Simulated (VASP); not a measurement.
A run of VASP 6.6.1 is set up as follows.

INCAR

```
PREC = Accurate ; ENCUT = 520
EDIFF = 1E-6 ; ISMEAR = -1
SIGMA = 0.1 ; LREAL = False
LASPH = True ; NELM = 60
ALGO = Normal ; ISIF = 2
LWAVE = False ; LCHARG = False
GGA = PE ; NBANDS = 62
```

KPOINTS

```
Automatic mesh
0
Gamma
  3 3 4
```

File POSCAR:

```
TaGePd
1.0
    3.3692033500      5.8356313800      0.0000000000
   -3.3692040000      5.8356317500      0.0000000000
    0.0000000000      0.0000000000      3.6305600000
Ge Pd Ta
3 3 3
Direct
    0.3426521695      0.3306926019      0.0058933057
    0.6641871942      0.6680194252     -0.0078018267
   -0.0061001837      0.0086522635      0.4901866379
    0.2607794991      0.7365461284      0.0049557093
    0.7415532577     -0.0020881134     -0.0078646269
    0.0003860543      0.2592893442     -0.0125834582
    0.5936770413      0.4072046918      0.5049413865
    0.4050171579      0.0078027823      0.5040057181
   -0.0005898148      0.5857139532      0.5048692213
```

Potentials or basis: VASP PAW PBE potentials, release 64 (Ge_d, Pd, Ta_pv).

Launch:

```sh
$ cat potpaw_PBE.64/Ge_d/POTCAR potpaw_PBE.64/Pd/POTCAR potpaw_PBE.64/Ta_pv/POTCAR > POTCAR
$ mpirun -np 1 vasp_std > vasp.out
```

Task: What does it give for the pressure?

Result: 3.4 GPa.

Task: What does it give for the largest force?

Result: 0.712 eV/Å.

Stress tensor (GPa, compression positive):
```
 0.68 -0.16 -0.16
-0.16  0.64  0.05
-0.16  0.05  8.84
```

Caveat: the k points lie up to 0.43 Å⁻¹ apart.

The PBE single point behind this (9 atoms in its input) took 4.5 min of wall time on one MPI rank of Intel Xeon 6975P-C. The host was shared with other jobs.
